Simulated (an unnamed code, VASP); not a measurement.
# One calculation of Ag, two programs

Contents of INCAR:

```
PREC     = Accurate       # precision mode
ENCUT    = 500            # plane-wave cutoff, eV
EDIFF    = 1E-6           # SCF threshold, eV
ISMEAR   = -1             # smearing method
SIGMA    = 0.02           # smearing width, eV
LREAL    = False          # projectors in reciprocal space
LASPH    = True           # aspherical terms in the spheres
NELM     = 120            # most SCF steps
ALGO     = Normal         # electronic algorithm
ISIF     = 2              # what is computed and relaxed
LWAVE    = False          # write WAVECAR
LCHARG   = False          # write CHGCAR
GGA      = PE             # functional
NBANDS   = 12             # bands
GGA_COMPAT= False
```

KPOINTS

```
Automatic mesh
0
Gamma
  7 7 7
```

Contents of POSCAR:

```
Ag
1.0
   -0.0403880000      2.0841720000      2.0527140000
    2.0116240000      0.0176180000      1.9947070000
    2.0357300000      2.0502710000     -0.0064870000
Ag
1
Direct
   -0.0021910000      0.0098180000     -0.0082890000
```

input.yaml

```yaml
crystal:
  lattice:
    - [-0.040388, 2.084172, 2.052714]
    - [2.011624, 0.017618, 1.994707]
    - [2.03573, 2.050271, -0.006487]
  atoms:
    - { symbol: Ag, position: [-0.002191, 0.009818, -0.008289] }
kpoints:
  mp_grid: { grid: [7, 7, 7] }
scf:
  occupations: { method: fermi_dirac, width: 0.02 }
hamiltonian:
  xc: pbe
  pseudopotentials: { kind: all_electron, lapw: { basis_error: 0.002 } }
output:
  forces: true
  stress: true
  eigenvalues: true
```

Change from the starting cell: cell strained at random at fixed volume.

Alike in both runs: task single point; functional PBE; k mesh 7 × 7 × 7; occupations fermi-dirac, width 0.02 eV; no spin polarisation.

```csv
,VASP,unnamed code
version,VASP 6.6.1,unnamed code
potentials or method,"VASP PAW PBE potentials, release 64 (Ag), cutoff 500 eV","all-electron LAPW, scalar-relativistic"
```

The unnamed code gave:

```
gap on the k mesh at the Fermi level (eV)                     : none
pressure (GPa)                                                : 4.5
traceless stress, the component that is largest in VASP (GPa) : 2.47
```

Question: What did VASP give for the same quantities?

Answer: gap on the k mesh at the Fermi level (eV): none; pressure (GPa): 4.4; traceless stress, the component that is largest in VASP (GPa): 2.46.

A gap of «none» marks a metal or a gap that the smearing closes. The unnamed code ran all-electron here, and VASP with PAW potentials.

The k mesh is coarse, so the values compare programs but aren't converged. Noted on the unnamed code's run: the k mesh is thin for a metal, which can move the energy by tens of meV per atom.

Run times:

- unnamed code: 21 s of wall time on 1 thread of an Intel Xeon at 2.7 GHz, started by `dft run input.yaml --threads 1 --pin off --max-ram 3072MiB --backend cpu --events-out ev --progress --plain --runs-dir out`.

Each run was timed once on a host shared with other jobs, which can slow it. A run may also have computed things that aren't shown. The unnamed code was a development build. These times show the scale of the cost.
